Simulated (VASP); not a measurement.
# PtSe2 (P-3m1) in VASP: further runs

Aim: see how the results for PtSe2 move with the level of theory and the settings. Levels: RPBE+D4, revPBE. Tasks: single point.

All numbers are computed with VASP 6.6.1; they aren't measurements. Logs are shortened: lines on timing, memory, paths and dates and some standing lists are left out, and cuts for length are marked.

## 1. The cell of the first run

It takes space group P-3m1 (No. 164, trigonal). The conventional cell has a = 3.760 Å, b = 3.760 Å, c = 4.679 Å, α = 90.00°, β = 90.00°, γ = 120.00°. Within 3.3 Å of Pt (site symmetry -3m) lie 6 Se at 2.52 Å. Within 3.4 Å of Se (site symmetry 3m) lie 3 Pt at 2.52 Å and 6 Se at 3.03 to 3.35 Å.

## 2. Single point, RPBE+D4 (19.09 Å³/atom)

Contents of INCAR:

```
ALGO = Normal ; EDIFF = 1E-6
ENCUT = 500 ; GGA = RP
GGA_COMPAT = False ; ISIF = 2
ISMEAR = 0 ; IVDW = 13
LASPH = True ; LCHARG = True
LELF = True ; LREAL = False
LVHAR = True ; LWAVE = False
NBANDS = 18 ; NELM = 120
PREC = Accurate ; SIGMA = 0.05
```

Contents of KPOINTS:

```
k-points
0
Gamma
  8 8 6
```

Contents of POSCAR:

```
PtSe2
1.0
    3.7597164019      0.0000000001      0.0000000000
   -1.8798582010      3.2560099150      0.0000000000
    0.0000000000      0.0000000000      4.6786845275
Pt Se
1 2
Direct
    0.0000000000      0.0000000000      0.0000000000
    0.3333333333      0.6666666667      0.2733219640
    0.6666666667      0.3333333333      0.7266780360
```

Potentials or basis: VASP PAW PBE potentials, release 64 (Pt, Se).

Started as:

```
$ cat potpaw_PBE.64/Pt/POTCAR potpaw_PBE.64/Se/POTCAR > POTCAR
$ mpirun -np 1 vasp_std > vasp.out
```

OUTCAR:

```text
EDIFF = 1E-6
   ENCUT = 500
   GGA = RP
   ISIF = 2
   ISMEAR = 0
   IVDW = 13
   LASPH = True
   LREAL = False
   NELM = 120
   PREC = Accurate

 ion  position               nearest neighbor table
   1  0.000  0.000  0.000-   2 2.52   3 2.52   2 2.52   3 2.52   3 2.52   2 2.52
   2  0.333  0.667  0.273-   1 2.52   1 2.52   1 2.52
   3  0.667  0.333  0.727-   1 2.52   1 2.52   1 2.52

  LATTYP: Found a hexagonal cell.
 ALAT       =     3.7597164019
 C/A-ratio  =     1.2444248521

  Lattice vectors:

 A1 = (   3.7597164019,   0.0000000001,   0.0000000000)
 A2 = (  -1.8798582010,   3.2560099150,   0.0000000000)
 A3 = (   0.0000000000,   0.0000000000,   4.6786845275)

Analysis of symmetry for initial positions (statically):
=====================================================================
 Subroutine PRICEL returns:
 Original cell was already a primitive cell.

 Routine SETGRP: Setting up the symmetry group for a
 hexagonal supercell.

 Subroutine GETGRP returns: Found 12 space group operations
 (whereof 12 operations were pure point group operations)
 out of a pool of 24 trial point group operations.

The static configuration has the point symmetry D_3d.

Analysis of symmetry for dynamics (positions and initial velocities):
=====================================================================
 Subroutine PRICEL returns:
 Original cell was already a primitive cell.

 Routine SETGRP: Setting up the symmetry group for a
 hexagonal supercell.

 Subroutine GETGRP returns: Found 12 space group operations
 (whereof 12 operations were pure point group operations)
 out of a pool of 24 trial point group operations.

The dynamic configuration has the point symmetry D_3d.

 Subroutine INISYM returns: Found 12 space group operations
 (whereof 12 operations are pure point group operations),
 and found     1 'primitive' translations

----------------------------------------------------------------------------------------

                                     Primitive cell

  volume of cell :      57.2749

  direct lattice vectors                    reciprocal lattice vectors
     3.759716402  0.000000000  0.000000000     0.265977508  0.153562186  0.000000000
    -1.879858201  3.256009915  0.000000000    -0.000000000  0.307124372  0.000000000
     0.000000000  0.000000000  4.678684527     0.000000000  0.000000000  0.213735291

  length of vectors
     3.759716402  3.759716402  4.678684527     0.307124372  0.307124372  0.213735291

  position of ions in fractional coordinates (direct lattice)
     0.000000000  0.000000000  0.000000000
     0.333333333  0.666666667  0.273321964
     0.666666667  0.333333333  0.726678036

  ion indices of the primitive-cell ions
   primitive index   ion index
                 1           1
                 2           2
                 3           3

----------------------------------------------------------------------------------------

 KPOINTS: k-points

Automatic generation of k-mesh.
 Grid dimensions read from file:
 generate k-points for:    8    8    6

 Generating k-lattice:

  Cartesian coordinates                     Fractional coordinates (reciprocal lattice)
     0.033247189  0.019195273  0.000000000     0.125000000  0.000000000  0.000000000
    -0.000000000  0.038390546  0.000000000     0.000000000  0.125000000  0.000000000
     0.000000000  0.000000000  0.035622549     0.000000000  0.000000000  0.166666667

  Length of vectors
     0.038390546  0.038390546  0.035622549

  Shift w.r.t. Gamma in fractional coordinates (k-lattice)
     0.000000000  0.000000000  0.000000000

 Subroutine IBZKPT returns following result:
 ===========================================

 Found     50 irreducible k-points:

 Following reciprocal coordinates:
            Coordinates               Weight
  0.000000  0.000000  0.000000      1.000000
  0.125000 -0.000000  0.000000      6.000000
  0.250000 -0.000000  0.000000      6.000000
  0.375000 -0.000000  0.000000      6.000000
  0.500000 -0.000000  0.000000      3.000000
  0.125000  0.125000  0.000000      6.000000
[... 16 lines left out ...]
 -0.125000  0.500000  0.166667     12.000000
  0.250000  0.250000  0.166667     12.000000
 [... further k-points ...]
   k-points           NKPTS =     50   k-points in BZ     NKDIM =     50   number of bands    NBANDS=     18
   number of dos      NEDOS =    301   number of ions     NIONS =      3
   total plane-waves  NPLWV =  28224
   dimension x,y,z NGX =    28 NGY =   28 NGZ =   36
   dimension x,y,z NGXF=    56 NGYF=   56 NGZF=   72
   ions per type =               1   2
   NGX,Y,Z   is equivalent  to a cutoff of  12.38, 12.38, 12.79 a.u.
   NGXF,Y,Z  is equivalent  to a cutoff of  24.76, 24.76, 25.58 a.u.
 SYSTEM =  unknown system
   PREC   = accura    normal or accurate (medium, high low for compatibility)
   ISTART =      0    job   : 0-new  1-cont  2-samecut
   ICHARG =      2    charge: 1-file 2-atom 10-const
   ISPIN  =      1    spin polarized calculation?
   LNONCOLLINEAR =      F non collinear calculations
   LSORBIT =      F    spin-orbit coupling
   LASPH  =      T    aspherical Exc in radial PAW
   ENCUT  =  500.0 eV  36.75 Ry    6.06 a.u.   6.85  6.85  8.53*2*pi/ulx,y,z
   NELM   =    120;   NELMIN=  2; NELMDL= -5     # of ELM steps
   EDIFF  = 0.1E-05   stopping-criterion for ELM
   LREAL  =      F    real-space projection
   EDIFFG = 0.1E-04   stopping-criterion for IOM
   NSW    =      0    number of steps for IOM
   IBRION =     -1    ionic relax: 0-MD 1-quasi-New 2-CG
   NFREE  =      0    steps in history (QN), initial steepest desc. (CG)
   ISIF   =      2    stress and relaxation
   ISYM   =      2    0-nonsym 1-usesym 2-fastsym
   POTIM  = 0.5000    time-step for ionic-motion
   TEBEG  =    0.0;   TEEND  =   0.0 temperature during run
   PSTRESS=    0.0 pullay stress
   NELECT =      22.0000    total number of electrons
   NUPDOWN=      -1.0000    fix difference up-down
   EMIN   =  10.00;   EMAX   =-10.00  energy-range for DOS
   EFERMI =   0.00;   METHOD = LEGACY
   ISMEAR =     0;   SIGMA  =   0.05  broadening in eV -4-tet -1-fermi 0-gaus
   EFERMI_NEDOS =   21; number of points for ismear=-14 and -15
   IALGO  =     38    algorithm
   IMIX   =      4    mixing-type and parameters
     AMIX     =   0.40;   BMIX     =  1.00
     AMIX_MAG =   1.60;   BMIX_MAG =  1.00
  volume/ion in A,a.u.               =      19.09       128.84
  Fermi-wavevector in a.u.,A,eV,Ry     =   1.190038  2.248846 19.268444  1.416191
  Thomas-Fermi vector in A             =   2.326132
   LORBIT       =      0    0 simple, 1 ext, 2 COOP (PROOUT), +10 PAW based schemes
   GGA     = RP    functional components
   LHFCALC =     F    Hartree Fock is set to
   AEXX    =    0.0000 exact exchange contribution
   IVDW    =    13    specifies the selected vdW correction
   LEPSILON=     F    determine dielectric tensor
   LRPA    =     F    only Hartree local field effects (RPA)
 non-spin polarized calculation
 Gauss-broadening in eV      SIGMA  =   0.05
  energy-cutoff  :      500.00
  volume of cell :       57.27
 maximum number of plane-waves:      1470
 NGX is ok and might be reduce to    28

 number of electron      21.9999995 magnetization

 Free energy of the ion-electron system (eV)
  ---------------------------------------------------
  ext. energy  EPLUGINS =         0.00000000
  ---------------------------------------------------
  free energy    TOTEN  =       -12.67110171 eV

  energy without entropy =      -12.67040553  energy(sigma->0) =      -12.67075362

 E-fermi :   7.2434     XC(G=0): -10.9437

 val. band max:        7.2240454977   @ k =   0.1250   0.1250   0.5000
 cond. band min:       7.3944058421   @ k =   0.0000   0.0000   0.1667
 fundamental gap:      0.1703603443
 Fermi energy:         7.2434448443

 k-point     1 :       0.0000    0.0000    0.0000
  band No.  band energies     occupation
      1      -8.6359      2.00000
      2      -5.1842      2.00000
      3      -0.0195      2.00000
      4       0.9456      2.00000
      5       0.9456      2.00000
      6       3.4391      2.00000
[... 10 lines left out ...]
     17      14.5446      0.00000
     18      19.0616      0.00000

 k-point     2 :       0.1250   -0.0000    0.0000
  band No.  band energies     occupation
      1      -8.4648      2.00000
      2      -5.3043      2.00000
      3       0.1953      2.00000
      4       1.0564      2.00000
      5       1.1394      2.00000
      6       3.1875      2.00000
[... 10 lines left out ...]
     17      15.0088      0.00000
     18      17.1899      0.00000

 k-point     3 :       0.2500   -0.0000    0.0000
  band No.  band energies     occupation
      1      -7.9858      2.00000
      2      -5.6082      2.00000
      3       0.7735      2.00000
      4       1.3421      2.00000
      5       1.5282      2.00000
      6       2.2294      2.00000
[... 10 lines left out ...]
     17      15.4616      0.00000
     18      15.8501      0.00000

 k-point     4 :       0.3750   -0.0000    0.0000
  band No.  band energies     occupation
      1      -7.3166      2.00000
      2      -6.0171      2.00000
      3       0.5535      2.00000
      4       1.6101      2.00000
      5       1.6379      2.00000
      6       2.6606      2.00000
[... 10 lines left out ...]
     17      14.7309      0.00000
     18      16.6200      0.00000

 k-point     5 :       0.5000   -0.0000    0.0000
  band No.  band energies     occupation
      1      -6.7834      2.00000
      2      -6.4107      2.00000
      3       0.0400      2.00000
      4       1.7458      2.00000
      5       2.0711      2.00000
      6       3.1986      2.00000
[... 10 lines left out ...]
     17      14.4053      0.00000
     18      18.4496      0.00000

 k-point     6 :       0.1250    0.1250    0.0000
  band No.  band energies     occupation
      1      -8.1395      2.00000
      2      -5.5114      2.00000
      3       0.5833      2.00000
      4       1.2756      2.00000
      5       1.4584      2.00000
      6       2.6414      2.00000
[... 10 lines left out ...]
     17      15.7296      0.00000
     18      15.9594      0.00000

 k-point     7 :       0.2500    0.1250    0.0000
  band No.  band energies     occupation
      1      -7.5642      2.00000
      2      -5.8413      2.00000
      3       1.0941      2.00000
      4       1.2406      2.00000
      5       1.7085      2.00000
      6       2.0205      2.00000
[... 10 lines left out ...]
     17      15.3390      0.00000
     18      16.3743      0.00000

 k-point     8 :       0.3750    0.1250    0.0000
  band No.  band energies     occupation
      1      -6.9194      2.00000
      2      -6.2423      2.00000
      3       0.2291      2.00000
      4       1.4666      2.00000
      5       2.1100      2.00000
      6       2.2976      2.00000
[... 10 lines left out ...]
     17      15.9964      0.00000
     18      17.0238      0.00000
[... 229 lines left out ...]
     17      15.1063      0.00000
     18      16.1007      0.00000

 k-point    20 :       0.2500    0.1250    0.1667
  band No.  band energies     occupation
      1      -7.4326      2.00000
      2      -6.0175      2.00000
      3       0.9294      2.00000
      4       1.3660      2.00000
      5       1.6234      2.00000
      6       2.3305      2.00000
[... 10 lines left out ...]
     17      15.4631      0.00000
     18      16.5242      0.00000

 k-point    21 :      -0.1250    0.3750    0.1667
  band No.  band energies     occupation
      1      -7.4872      2.00000
      2      -5.8970      2.00000
      3       0.5187      2.00000
      4       1.0797      2.00000
      5       1.4844      2.00000
      6       2.5029      2.00000
[... 10 lines left out ...]
     17      15.2975      0.00000
     18      17.2088      0.00000

 k-point    22 :       0.3750    0.1250    0.1667
  band No.  band energies     occupation
      1      -6.8042      2.00000
      2      -6.3419      2.00000
      3       0.2725      2.00000
      4       1.3628      2.00000
      5       2.1200      2.00000
      6       2.1684      2.00000
[... 10 lines left out ...]
     17      16.6638      0.00000
     18      17.1697      0.00000

 k-point    23 :      -0.1250    0.5000    0.1667
  band No.  band energies     occupation
      1      -6.9386      2.00000
      2      -6.1536      2.00000
      3       0.0265      2.00000
      4       1.1152      2.00000
      5       1.7177      2.00000
      6       2.7986      2.00000
[... 10 lines left out ...]
     17      16.1948      0.00000
     18      17.8264      0.00000

 k-point    24 :       0.2500    0.2500    0.1667
  band No.  band energies     occupation
      1      -6.9442      2.00000
      2      -6.1576      2.00000
      3       0.5209      2.00000
      4       1.0359      2.00000
      5       1.4535      2.00000
      6       2.4506      2.00000
[... 10 lines left out ...]
     17      15.5712      0.00000
     18      16.6619      0.00000

 [... further k-points ...]

------------------------ aborting loop because EDIFF is reached ----------------------------------------

  DFT-D4 for vdW energy calculation

  Edisp (eV):   -3.18607

  FORCE on cell =-STRESS in cart. coord.  units (eV):
  Direction    XX          YY          ZZ          XY          YZ          ZX
  --------------------------------------------------------------------------------------
  -------------------------------------------------------------------------------------
  Total      -0.03001    -0.03001    -0.03326    -0.00000    -0.00000     0.00000
  in kB      -0.83951    -0.83951    -0.93033    -0.00000    -0.00000     0.00000
  external pressure =       -0.87 kB  Pullay stress =        0.00 kB

 VOLUME and BASIS-vectors are now :
 -----------------------------------------------------------------------------
  energy-cutoff  :      500.00
  volume of cell :       57.27
      direct lattice vectors                 reciprocal lattice vectors
     3.759716402  0.000000000  0.000000000     0.265977508  0.153562186  0.000000000
    -1.879858201  3.256009915  0.000000000    -0.000000000  0.307124372  0.000000000
     0.000000000  0.000000000  4.678684527     0.000000000  0.000000000  0.213735291

 POSITION                                       TOTAL-FORCE (eV/Angst)
 -----------------------------------------------------------------------------------
      0.00000      0.00000      0.00000        -0.000000      0.000000      0.000000
     -0.00000      2.17067      1.27879         0.000000      0.000000      0.006815
      1.87986      1.08534      3.39990        -0.000000     -0.000000     -0.006815
 -----------------------------------------------------------------------------------
    total drift:                                0.000000      0.000000     -0.000000

  FREE ENERGIE OF THE ION-ELECTRON SYSTEM (eV)
  ---------------------------------------------------
  free  energy   TOTEN  =       -15.8571760208 eV

  energy  without entropy=      -15.8564798402  energy(sigma->0) =      -15.85682793
```

Wall time 40 s (1 thread of Intel Xeon 8481C, shared host); peak memory 0.2 GiB.

Results:

* Free energy: -15.8572 eV
* Pressure: -0.1 GPa
* Largest force: 0.007 eV/Å
* Band gap on the k mesh: zero (bands 11 and 12 overlap by 0.92 eV)
* Dispersion energy per atom: -1.062 eV

Forces on the atoms (eV/Å):
```
Pt   0.000  0.000  0.000
Se   0.000  0.000  0.007
Se   0.000  0.000 -0.007
```

Caveat: the dispersion term is far too large for a dense solid, which distorts pressure and volume; the PAW data sets were made with another functional, which shifts forces and pressure a little; spin-orbit coupling is left out, which moves the levels of the heavy elements.

## 3. Single point, revPBE (25.25 Å³/atom)

This run uses another cell than the first one, of 25.25 Å³/atom.

Contents of INCAR:

```
  PREC = Accurate
  ENCUT = 500
  EDIFF = 1E-6
  ISMEAR = 0
  SIGMA = 0.05
  LREAL = False
  LASPH = True
  NELM = 120
  ALGO = Normal
  ISIF = 2
  LWAVE = False
  LCHARG = True
  GGA = RE
  LELF = True
  LVHAR = True
  NBANDS = 18
  GGA_COMPAT = False
```

Contents of KPOINTS:

```
Automatic mesh
0
Gamma
  8 8 6
```

Contents of POSCAR:

```
PtSe2
1.0
    3.7611045690      0.0000000001      0.0000000000
   -1.8805522845      3.2572121030      0.0000000000
    0.0000000000      0.0000000000      6.1840215387
Pt Se
1 2
Direct
    0.0000000000      0.0000000000      0.0000000000
    0.3333333333      0.6666666667      0.2111201084
    0.6666666667      0.3333333333      0.7888798916
```

Potentials or basis: VASP PAW PBE potentials, release 64 (Pt, Se).

Started as:

```
$ cat potpaw_PBE.64/Pt/POTCAR potpaw_PBE.64/Se/POTCAR > POTCAR
$ mpirun -np 1 vasp_std > vasp.out
```

OUTCAR:

```text
PREC = Accurate
   ENCUT = 500
   EDIFF = 1E-6
   ISMEAR = 0
   LREAL = False
   LASPH = True
   NELM = 120
   ISIF = 2
   GGA = RE

 ion  position               nearest neighbor table
   1  0.000  0.000  0.000-   2 2.53   3 2.53   2 2.53   3 2.53   3 2.53   2 2.53
   2  0.333  0.667  0.211-   1 2.53   1 2.53   1 2.53
   3  0.667  0.333  0.789-   1 2.53   1 2.53   1 2.53

  LATTYP: Found a hexagonal cell.
 ALAT       =     3.7611045690
 C/A-ratio  =     1.6442035645

  Lattice vectors:
[... 696 lines left out ...]

  FORCE on cell =-STRESS in cart. coord.  units (eV):
  Direction    XX          YY          ZZ          XY          YZ          ZX
  --------------------------------------------------------------------------------------
  -------------------------------------------------------------------------------------
  Total        0.4799320      0.4799320      0.5275805      0.0000000      0.0000000     -0.0000000
  in kB       10.1498078     10.1498078     11.1574994      0.0000000      0.0000000     -0.0000000
  external PRESSURE =      10.4857050 kB  Pullay stress =       0.0000000 kB

 VOLUME and BASIS-vectors are now :
 -----------------------------------------------------------------------------
  energy-cutoff  :      500.00
  volume of cell :       75.76
      direct lattice vectors                 reciprocal lattice vectors
     3.761104569  0.000000000  0.000000000     0.265879340  0.153505508  0.000000000
    -1.880552285  3.257212103  0.000000000    -0.000000000  0.307011017  0.000000000
     0.000000000  0.000000000  6.184021539     0.000000000  0.000000000  0.161707069

 POSITION                                       TOTAL-FORCE (eV/Angst)
 -----------------------------------------------------------------------------------
      0.00000      0.00000      0.00000         0.000000      0.000000      0.000000
     -0.00000      2.17147      1.30557         0.000000      0.000000      0.024221
      1.88055      1.08574      4.87845        -0.000000     -0.000000     -0.024221
 -----------------------------------------------------------------------------------
    total drift:                               -0.000000      0.000000     -0.000000

  FREE ENERGIE OF THE ION-ELECTRON SYSTEM (eV)
  ---------------------------------------------------
  free  energy   TOTEN  =       -13.2238691722 eV

  energy  without entropy=      -13.2238691722  energy(sigma->0) =      -13.22386917
```

Wall time 38 s (1 thread of Intel Xeon 8481C, shared host); peak memory 0.22 GiB.

What came out:

| Item | Value |
| --- | --- |
| Free energy | -13.2239 eV |
| Pressure | 1.0 GPa |
| Largest force | 0.024 eV/Å |
| Band gap on the k mesh | 0.70 eV (least direct gap 0.97 eV) |

Forces in eV/Å, atoms in the order of the input:
```
Pt   0.000  0.000  0.000
Se   0.000  0.000  0.024
Se   0.000  0.000 -0.024
```

Levels at points of the mesh, in eV from the valence-band top:
| k point | band 7 | band 8 | band 9 | band 10 | band 11 | band 12 | band 13 | band 14 | band 15 | band 16 |
| --- | --- | --- | --- | --- | --- | --- | --- | --- | --- | --- |
| (0.00, 0.00, 0.00) | -3.16 | -1.76 | -0.41 | -0.41 | -0.12 | 2.44 | 2.44 | 4.28 | 5.06 | 7.99 |
| (0.50, 0.00, 0.00) | -2.66 | -2.61 | -2.27 | -2.26 | -2.09 | 1.74 | 2.40 | 4.68 | 6.06 | 8.00 |
| (0.00, 0.00, 0.50) | -3.16 | -1.57 | -1.38 | -0.46 | -0.46 | 2.57 | 2.57 | 5.23 | 5.92 | 7.85 |
| (0.50, 0.00, 0.50) | -2.67 | -2.66 | -2.35 | -2.16 | -1.38 | 2.02 | 2.14 | 4.37 | 5.69 | 7.34 |

Caveat: the PAW data sets were made with another functional, which shifts forces and pressure a little; spin-orbit coupling is left out, which moves the levels of the heavy elements; this functional lacks dispersion, which binds layers or chains, so the pressure and a relaxed spacing across them are unreliable. revPBE gaps usually lie below the measured ones, often by a third to a half.

(Part 1 of 2 ends here.)

The gap in the log of VASP goes by the Fermi energy; the results here count the filled bands.